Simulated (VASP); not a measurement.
# CrCuO2 (R-3m) in VASP: further runs

The runs below take CrCuO2 through single point, with PBEsol.

Everything below comes from runs of VASP 6.6.1. Logs are shortened: lines on timing, memory, paths and dates and some standing lists are left out, and cuts for length are marked.

## 1. The cell of the first run

The structure is trigonal, space group R-3m (No. 166). The conventional cell has a = 3.032 Å, b = 3.032 Å, c = 17.435 Å, α = 90.00°, β = 90.00°, γ = 120.00°. Cr (site symmetry -3m) has 6 O at 2.03 Å within 2.7 Å. Within 2.5 Å of Cu (site symmetry -3m) lie 2 O at 1.88 Å. O (site symmetry 3m) has 1 Cu at 1.88 Å and 3 Cr at 2.03 Å within 2.5 Å.

## 2. Single point, PBEsol (11.57 Å³/atom)

Contents of INCAR:

```
ALGO     = Normal         # electronic algorithm
EDIFF    = 1E-6           # SCF threshold, eV
ENCUT    = 600            # plane-wave cutoff, eV
GGA      = PS             # functional
GGA_COMPAT= False        
ISIF     = 2              # what is computed and relaxed
ISMEAR   = -1             # smearing method
LASPH    = True           # aspherical terms in the spheres
LCHARG   = False          # write CHGCAR
LREAL    = False          # projectors in reciprocal space
LWAVE    = False          # write WAVECAR
NBANDS   = 26             # bands
NELM     = 120            # most SCF steps
PREC     = Accurate       # precision mode
SIGMA    = 0.08           # smearing width, eV
```

Contents of KPOINTS:

```
k-points
0
Gamma
  11 11 11
```

Contents of POSCAR:

```
CrCuO2
1.0
    1.5158583831      0.8751812455      5.8117930878
   -1.5158583831      0.8751812455      5.8117930878
    0.0000000000     -1.7503624911      5.8117930878
Cr Cu O
1 1 2
Direct
    0.5000000000      0.5000000000      0.5000000000
    0.0000000000      0.0000000000      0.0000000000
    0.1079200000      0.1079200000      0.1079200000
    0.8920800000      0.8920800000      0.8920800000
```

Potentials or basis: VASP PAW PBE potentials, release 64 (Cr_pv, Cu, O).

Command:

```bash
$ cat potpaw_PBE.64/Cr_pv/POTCAR potpaw_PBE.64/Cu/POTCAR potpaw_PBE.64/O/POTCAR > POTCAR
$ mpirun -np 1 vasp_std > vasp.out
```

OUTCAR:

```text
EDIFF = 1E-6
   ENCUT = 600
   GGA = PS
   ISIF = 2
   ISMEAR = -1
   LASPH = True
   LREAL = False
   NELM = 120
   PREC = Accurate

 ion  position               nearest neighbor table
   1  0.500  0.500  0.500-   3 2.03   4 2.03   3 2.03   3 2.03   4 2.03   4 2.03
   2  0.000  0.000  0.000-   3 1.88   4 1.88
   3  0.108  0.108  0.108-   2 1.88   1 2.03   1 2.03   1 2.03
   4  0.892  0.892  0.892-   2 1.88   1 2.03   1 2.03   1 2.03

  LATTYP: Found a trigonal (rhomboedric) cell.
 ALAT       =     6.0696546644
 COS(alpha) =     0.8752561078

  Lattice vectors:

 A1 = (   1.5158583831,   0.8751812455,   5.8117930878)
 A2 = (  -1.5158583831,   0.8751812455,   5.8117930878)
 A3 = (   0.0000000000,  -1.7503624911,   5.8117930878)

Analysis of symmetry for initial positions (statically):
=====================================================================
 Subroutine PRICEL returns:
 Original cell was already a primitive cell.

 Routine SETGRP: Setting up the symmetry group for a
 trigonal (rhombohedral) supercell.

 Subroutine GETGRP returns: Found 12 space group operations
 (whereof 12 operations were pure point group operations)
 out of a pool of 12 trial point group operations.

The static configuration has the point symmetry D_3d.

Analysis of symmetry for dynamics (positions and initial velocities):
=====================================================================
 Subroutine PRICEL returns:
 Original cell was already a primitive cell.

 Routine SETGRP: Setting up the symmetry group for a
 trigonal (rhombohedral) supercell.

 Subroutine GETGRP returns: Found 12 space group operations
 (whereof 12 operations were pure point group operations)
 out of a pool of 12 trial point group operations.

The dynamic configuration has the point symmetry D_3d.

 Subroutine INISYM returns: Found 12 space group operations
 (whereof 12 operations are pure point group operations),
 and found     1 'primitive' translations

----------------------------------------------------------------------------------------

                                     Primitive cell

  volume of cell :      46.2613

  direct lattice vectors                    reciprocal lattice vectors
     1.515858383  0.875181245  5.811793088     0.329846116  0.190436744  0.057354646
    -1.515858383  0.875181245  5.811793088    -0.329846116  0.190436744  0.057354646
     0.000000000 -1.750362491  5.811793088     0.000000000 -0.380873488  0.057354646

  length of vectors
     6.069654664  6.069654664  6.069654664     0.385167715  0.385167715  0.385167715

  position of ions in fractional coordinates (direct lattice)
     0.500000000  0.500000000  0.500000000
     0.000000000  0.000000000  0.000000000
     0.107920000  0.107920000  0.107920000
     0.892080000  0.892080000  0.892080000

  ion indices of the primitive-cell ions
   primitive index   ion index
                 1           1
                 2           2
                 3           3
                 4           4

----------------------------------------------------------------------------------------

 KPOINTS: k-points

Automatic generation of k-mesh.
 Grid dimensions read from file:
 generate k-points for:   11   11   11

 Generating k-lattice:

  Cartesian coordinates                     Fractional coordinates (reciprocal lattice)
     0.029986011  0.017312431  0.005214059     0.090909091  0.000000000  0.000000000
    -0.029986011  0.017312431  0.005214059     0.000000000  0.090909091  0.000000000
     0.000000000 -0.034624863  0.005214059    -0.000000000 -0.000000000  0.090909091

  Length of vectors
     0.035015247  0.035015247  0.035015247

  Shift w.r.t. Gamma in fractional coordinates (k-lattice)
     0.000000000  0.000000000  0.000000000

 Subroutine IBZKPT returns following result:
 ===========================================

 Found    146 irreducible k-points:

 Following reciprocal coordinates:
            Coordinates               Weight
  0.000000  0.000000  0.000000      1.000000
  0.090909  0.000000  0.000000      6.000000
  0.181818  0.000000  0.000000      6.000000
  0.272727  0.000000 -0.000000      6.000000
  0.363636  0.000000  0.000000      6.000000
  0.454545  0.000000  0.000000      6.000000
[... 16 lines left out ...]
 -0.272727  0.181818  0.000000     12.000000
 -0.181818  0.181818  0.000000      6.000000
 [... further k-points ...]
   k-points           NKPTS =    146   k-points in BZ     NKDIM =    146   number of bands    NBANDS=     26
   number of dos      NEDOS =    301   number of ions     NIONS =      4
   total plane-waves  NPLWV = 110592
   dimension x,y,z NGX =    48 NGY =   48 NGZ =   48
   dimension x,y,z NGXF=    96 NGYF=   96 NGZF=   96
   ions per type =               1   1   2
   NGX,Y,Z   is equivalent  to a cutoff of  13.15, 13.15, 13.15 a.u.
   NGXF,Y,Z  is equivalent  to a cutoff of  26.29, 26.29, 26.29 a.u.
 SYSTEM =  unknown system
   PREC   = accura    normal or accurate (medium, high low for compatibility)
   ISTART =      0    job   : 0-new  1-cont  2-samecut
   ICHARG =      2    charge: 1-file 2-atom 10-const
   ISPIN  =      1    spin polarized calculation?
   LNONCOLLINEAR =      F non collinear calculations
   LSORBIT =      F    spin-orbit coupling
   LASPH  =      T    aspherical Exc in radial PAW
   ENCUT  =  600.0 eV  44.10 Ry    6.64 a.u.  12.12 12.12 12.12*2*pi/ulx,y,z
   NELM   =    120;   NELMIN=  2; NELMDL= -5     # of ELM steps
   EDIFF  = 0.1E-05   stopping-criterion for ELM
   LREAL  =      F    real-space projection
   EDIFFG = 0.1E-04   stopping-criterion for IOM
   NSW    =      0    number of steps for IOM
   IBRION =     -1    ionic relax: 0-MD 1-quasi-New 2-CG
   NFREE  =      0    steps in history (QN), initial steepest desc. (CG)
   ISIF   =      2    stress and relaxation
   ISYM   =      2    0-nonsym 1-usesym 2-fastsym
   POTIM  = 0.5000    time-step for ionic-motion
   TEBEG  =    0.0;   TEEND  =   0.0 temperature during run
   PSTRESS=    0.0 pullay stress
   NELECT =      35.0000    total number of electrons
   NUPDOWN=      -1.0000    fix difference up-down
   EMIN   =  10.00;   EMAX   =-10.00  energy-range for DOS
   EFERMI =   0.00;   METHOD = LEGACY
   ISMEAR =    -1;   SIGMA  =   0.08  broadening in eV -4-tet -1-fermi 0-gaus
   EFERMI_NEDOS =   21; number of points for ismear=-14 and -15
   IALGO  =     38    algorithm
   IMIX   =      4    mixing-type and parameters
     AMIX     =   0.40;   BMIX     =  1.00
     AMIX_MAG =   1.60;   BMIX_MAG =  1.00
  volume/ion in A,a.u.               =      11.57        78.05
  Fermi-wavevector in a.u.,A,eV,Ry     =   1.491734  2.818969 30.276657  2.225272
  Thomas-Fermi vector in A             =   2.604352
   LORBIT       =      0    0 simple, 1 ext, 2 COOP (PROOUT), +10 PAW based schemes
   GGA     = PS    functional components
   LHFCALC =     F    Hartree Fock is set to
   AEXX    =    0.0000 exact exchange contribution
   IVDW    =     0    specifies the selected vdW correction
   LEPSILON=     F    determine dielectric tensor
   LRPA    =     F    only Hartree local field effects (RPA)
 non-spin polarized calculation
  energy-cutoff  :      600.00
  volume of cell :       46.26
 maximum number of plane-waves:      1564
   NGX = 25   NGY = 25   NGZ = 25

 number of electron      34.9999996 magnetization

 Free energy of the ion-electron system (eV)
  ---------------------------------------------------
  ext. energy  EPLUGINS =         0.00000000
  ---------------------------------------------------
  free energy    TOTEN  =       -29.23774690 eV

  energy without entropy =      -29.11363960  energy(sigma->0) =      -29.17569325

 E-fermi :   5.6688     XC(G=0): -11.5903

 val. band max:        5.6679573665   @ k =  -0.0909   0.2727   0.0909
 cond. band min:       5.6717489347   @ k =  -0.3636  -0.4545   0.2727
 fundamental gap:      0.0037915682
 Fermi energy:         5.6687552567

 k-point     1 :       0.0000    0.0000    0.0000
  band No.  band energies     occupation
      1     -38.0734      2.00000
      2     -38.0734      2.00000
      3     -37.8924      2.00000
      4     -14.6714      2.00000
      5     -13.3153      2.00000
      6      -2.5876      2.00000
[... 18 lines left out ...]
     25      13.3227      0.00000
     26      17.5168      0.00000

 k-point     2 :       0.0909    0.0000    0.0000
  band No.  band energies     occupation
      1     -38.0859      2.00000
      2     -38.0762      2.00000
      3     -37.8901      2.00000
      4     -14.5974      2.00000
      5     -13.3224      2.00000
      6      -2.4794      2.00000
[... 18 lines left out ...]
     25      13.5125      0.00000
     26      17.7416      0.00000

 k-point     3 :       0.1818    0.0000    0.0000
  band No.  band energies     occupation
      1     -38.1193      2.00000
      2     -38.0835      2.00000
      3     -37.8839      2.00000
      4     -14.3934      2.00000
      5     -13.3430      2.00000
      6      -2.1820      2.00000
[... 18 lines left out ...]
     25      14.0155      0.00000
     26      17.2526      0.00000

 k-point     4 :       0.2727    0.0000   -0.0000
  band No.  band energies     occupation
      1     -38.1628      2.00000
      2     -38.0931      2.00000
      3     -37.8758      2.00000
      4     -14.1107      2.00000
      5     -13.3754      2.00000
      6      -1.7857      2.00000
[... 18 lines left out ...]
     25      14.0040      0.00000
     26      15.6744      0.00000
[... 496 lines left out ...]
      1     -38.2110      2.00000
      2     -38.1354      2.00000
      3     -37.8618      2.00000
      4     -13.5907      2.00000
      5     -13.4325      2.00000
      6      -1.3963      2.00000
[... 18 lines left out ...]
     25      14.2893      0.00000
     26      16.0389      0.00000

 k-point    23 :      -0.2727    0.1818    0.0000
  band No.  band energies     occupation
      1     -38.1974      2.00000
      2     -38.1249      2.00000
      3     -37.8656      2.00000
      4     -13.7551      2.00000
      5     -13.3948      2.00000
      6      -1.4426      2.00000
[... 18 lines left out ...]
     25      14.4249      0.00000
     26      15.1547      0.00000

 k-point    24 :      -0.1818    0.1818    0.0000
  band No.  band energies     occupation
      1     -38.1733      2.00000
      2     -38.1082      2.00000
      3     -37.8718      2.00000
      4     -13.9864      2.00000
      5     -13.3711      2.00000
      6      -1.6692      2.00000
[... 18 lines left out ...]
     25      14.5551      0.00000
     26      14.7009      0.00000

 [... further k-points ...]

------------------------ aborting loop because EDIFF is reached ----------------------------------------

  FORCE on cell =-STRESS in cart. coord.  units (eV):
  Direction    XX          YY          ZZ          XY          YZ          ZX
  --------------------------------------------------------------------------------------
  -------------------------------------------------------------------------------------
  Total       -6.4660461     -6.4660461     -3.6068982      0.0000000      0.0000000      0.0000000
  in kB     -223.9398358   -223.9398358   -124.9184089      0.0000000      0.0000000      0.0000000
  external PRESSURE =    -190.9326935 kB  Pullay stress =       0.0000000 kB

 VOLUME and BASIS-vectors are now :
 -----------------------------------------------------------------------------
  energy-cutoff  :      600.00
  volume of cell :       46.26
      direct lattice vectors                 reciprocal lattice vectors
     1.515858383  0.875181245  5.811793088     0.329846116  0.190436744  0.057354646
    -1.515858383  0.875181245  5.811793088    -0.329846116  0.190436744  0.057354646
     0.000000000 -1.750362491  5.811793088     0.000000000 -0.380873488  0.057354646

 POSITION                                       TOTAL-FORCE (eV/Angst)
 -----------------------------------------------------------------------------------
      0.00000     -0.00000      8.71769         0.000000     -0.000000      0.000000
      0.00000      0.00000      0.00000        -0.000000     -0.000000      0.000000
      0.00000     -0.00000      1.88163        -0.000000      0.000000     -0.052211
      0.00000     -0.00000     15.55375        -0.000000     -0.000000      0.052211
 -----------------------------------------------------------------------------------
    total drift:                                0.000000      0.000000     -0.000000

  FREE ENERGIE OF THE ION-ELECTRON SYSTEM (eV)
  ---------------------------------------------------
  free  energy   TOTEN  =       -29.2377469029 eV

  energy  without entropy=      -29.1136395977  energy(sigma->0) =      -29.17569325
```

Wall time 6.5 min (1 thread of AMD EPYC 9R45 (Zen 5), shared host); peak memory 0.44 GiB.

What came out:

```
Free energy            : -29.2377 eV
Pressure               : -19.1 GPa
Largest force          : 0.052 eV/Å
Band gap on the k mesh : zero (an odd number of electrons rules out a gap without spin polarisation)
```

Forces on the atoms (eV/Å):
```
Cr   0.000  0.000  0.000
Cu   0.000  0.000  0.000
O    0.000  0.000 -0.052
O    0.000  0.000  0.052
```

Caveat: the stress differs along the axes, from -22 to -12 GPa; the PAW data sets were made with another functional, which shifts forces and pressure a little; an odd number of electrons without spin polarisation forces a metal; a magnetic or distorted state may lie lower; the run has no spin polarisation; semilocal functionals often make such compounds metallic where correlation or magnetic order opens a gap, which also shifts bond lengths.

[end of part 1 of 2]
